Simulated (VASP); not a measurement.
**Zn: single point with r2SCAN**

System: Zn, a slab with vacuum.

```
CELL_PARAMETERS angstrom
2.59558 0.00000 0.00000
-1.29779 2.24784 0.00000
0.00000 0.00000 16.00000
ATOMIC_POSITIONS crystal
Zn 0.00000 0.00000 0.50000
```

```
Program                : VASP 6.6.1
Task                   : single point
Functional             : r2SCAN
Potentials or basis    : VASP PAW PBE potentials, release 64 (Zn)
Cutoff                 : 440 eV
k mesh                 : 16 × 16 × 1
Occupations            : fermi-dirac, width 0.08 eV
Spin                   : no spin polarisation
Dipole correction      : yes
Electric field (eV/Å)  : -0.2 eV/Å
Further INCAR settings : ALGO = Normal; EDIFF = 1e-06; NBANDS = 12; EFIELD = -0.2
```

```yaml
Band_gap_on_the_k_mesh: zero (bands 6 and 7 overlap by 2.72 eV)
```

Levels at points of the mesh, in eV from the Fermi level:
```
           k point  band 4  band 5  band 6  band 7  band 8  band 9
(0.00, 0.00, 0.00)   -7.12   -7.12   -6.95   -0.99    3.27    4.33
(0.50, 0.00, 0.00)   -7.23   -6.75   -0.76    1.57    6.36    8.42
```

Run time: 2.4 min on 1 thread of Intel Xeon 8481C, on a shared host, peak memory 0.19 GiB.

Caveat: the PAW data sets were made with another functional, which shifts forces and pressure a little.
